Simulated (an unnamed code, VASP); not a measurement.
Ga2SbP: VASP beside the unnamed code

INCAR

```
PREC = Accurate
ENCUT = 520
EDIFF = 1E-6
ISMEAR = -1
SIGMA = 0.02
LREAL = False
LASPH = True
NELM = 100
ALGO = Normal
ISIF = 2
LWAVE = False
LCHARG = False
GGA = PE
NBANDS = 26
```

The input KPOINTS:

```
regular mesh
0
Gamma
  6 6 4
```

Contents of POSCAR:

```
Ga2SbP
1.0
    4.1398884598      0.0000000000      0.0000000000
    0.0000000000      4.1398884598      0.0000000000
    0.0000000000      0.0000000000      5.8739698096
P Ga Sb
1 2 1
Direct
    0.0000000000      0.0000000000      0.0000000000
    0.0000000000      0.5000000000      0.7764199684
    0.5000000000      0.0000000000      0.2235800316
    0.5000000000      0.5000000000      0.5000000000
```

Input for the unnamed code:

```yaml
crystal:
  lattice:
    - [4.1398884598, 0.0, 0.0]
    - [0.0, 4.1398884598, 0.0]
    - [0.0, 0.0, 5.8739698096]
  atoms:
    - { symbol: P, position: [0.0, 0.0, 0.0] }
    - { symbol: Ga, position: [0.0, 0.5, 0.7764199684] }
    - { symbol: Sb, position: [0.5, 0.5, 0.5] }
    - { symbol: Ga, position: [0.5, 0.0, 0.2235800316] }
kpoints:
  mp_grid: { grid: [6, 6, 4] }
hamiltonian:
  xc: pbe
scf:
  occupations: { method: fermi_dirac, width: 0.02 }
  n_extra_bands: 5
output:
  forces: true
  stress: true
  eigenvalues: true
```

Alike in both runs: task single point; functional PBE; k mesh 6 × 6 × 4; occupations fermi-dirac, width 0.02 eV; no spin polarisation.

|  | VASP | unnamed code |
| --- | --- | --- |
| version | VASP 6.6.1 | unnamed code |
| potentials or method | VASP PAW PBE potentials, release 64 (P, Ga_d, Sb) | plane waves, PAW |
| plane-wave cutoff (eV) | 520 | 420 |
| valence electrons in the cell | 36 | 46 |

The unnamed code gave:

| Item | Value |
| --- | --- |
| pressure (GPa) | 0.0 |
| rms of the force components (eV/Å) | 0.001 |

Problem. Which values does VASP return?

Solution. Pressure (GPa): 0.1; rms of the force components (eV/Å): 0.004.

The functional is the same, so the differences come from potentials, cutoffs and numerics. VASP's potentials hold 36 valence electrons a cell and the unnamed code's 46, so a difference there can come from the potentials and not from the codes.

Spin-orbit coupling is off throughout.

Cost of the runs:

- unnamed code: 3.7 s of wall time on 2 threads of an Arm Neoverse V2, started by `dft run input.yaml --threads 2 --pin off --max-ram 2764MiB --backend cpu --events-out ev --progress --plain --runs-dir out`.

Each run was timed once on a host shared with other jobs, which can slow it. A run may also have computed things that aren't shown. The unnamed code was a development build.
